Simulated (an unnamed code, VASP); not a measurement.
Two plane-wave programs on WS2

The input INCAR:

```
  PREC = Accurate
  ENCUT = 520
  EDIFF = 1E-6
  ISMEAR = 0
  SIGMA = 0.05
  LREAL = False
  LASPH = True
  NELM = 100
  ALGO = Normal
  ISIF = 2
  LWAVE = False
  LCHARG = False
  GGA = PE
  IVDW = 12
  NBANDS = 35
```

The input KPOINTS:

```
Automatic mesh
0
Gamma
  12 12 4
```

POSCAR

```
WS2
1.0
    3.1542061832      0.0000000000      0.0000000000
   -1.5771030916      2.7316226834      0.0000000000
    0.0000000000      0.0000000000     12.1399091344
W S
2 4
Direct
    0.3333333333      0.6666666667      0.2500000000
    0.6666666667      0.3333333333      0.7500000000
    0.2784209178      0.5568418355      0.5955755389
    0.6666666667      0.3333333333      0.1202874207
    0.3333333333      0.6666666667      0.8797125793
    0.6666666667      0.3333333333      0.3797125793
```

Input for the unnamed code:

```yaml
crystal:
  lattice:
    - [3.1542061832, 0.0, 0.0]
    - [-1.5771030916, 2.7316226834, 0.0]
    - [0.0, 0.0, 12.1399091344]
  atoms:
    - { symbol: W, position: [0.3333333333, 0.6666666667, 0.25] }
    - { symbol: W, position: [0.6666666667, 0.3333333333, 0.75] }
    - { symbol: S, position: [0.2784209178, 0.5568418355, 0.5955755389] }
    - { symbol: S, position: [0.6666666667, 0.3333333333, 0.1202874207] }
    - { symbol: S, position: [0.3333333333, 0.6666666667, 0.8797125793] }
    - { symbol: S, position: [0.6666666667, 0.3333333333, 0.3797125793] }
basis:
  ecutwfc: 420
kpoints:
  mp_grid: { grid: [12, 12, 4] }
hamiltonian:
  xc: pbe
  dispersion: d3bj
scf:
  occupations: { method: gaussian, width: 0.05 }
output:
  forces: true
  stress: true
  eigenvalues: true
```

Alike in both runs: task single point; functional PBE; dispersion D3(BJ); k mesh 12 × 12 × 4; occupations gaussian, width 0.05 eV; no spin polarisation.

```csv
,VASP,unnamed code
version,VASP 6.6.1,unnamed code
potentials or method,"VASP PAW PBE potentials, release 64 (W_sv, S)","scalar-relativistic, plane waves, PAW"
plane-wave cutoff (eV),520,420
valence electrons in the cell,52,52
```

```tsv
	VASP	unnamed code	unnamed code less VASP
gap on the k mesh at the Fermi level (eV)	0.57	0.56	-0.014
least direct gap on the mesh (eV)	1.29	1.29	-0.008
pressure (GPa)	-5.0	-5.0	+0.04
traceless stress, the component that is largest in VASP (GPa)	-4.29	-4.30	-0.010
rms of the force components (eV/Å)	1.134	1.133	-0.0010
```

Atom by atom the forces differ by 0.001 eV/Å (rms over components).

Neither program's run includes spin-orbit coupling.

Time and hardware:

|  | unnamed code | VASP |
| --- | --- | --- |
| wall time | 18 s | not given |
| run on | 2 threads | 1 core |
| processor | Arm Neoverse V2 | Intel Xeon Platinum 8259CL (Skylake/Cascade Lake) |
| launch command | `dft run input.yaml --threads 2 --pin off --max-ram 5120MiB --backend cpu --events-out ev --progress --plain --runs-dir out` | `mpirun -np 1 vasp_std > vasp.out` |

Each time is that of a single run on a shared host, so it is rough. A run may also have computed things that aren't shown. The unnamed code was a development build. These times show the scale of the cost.
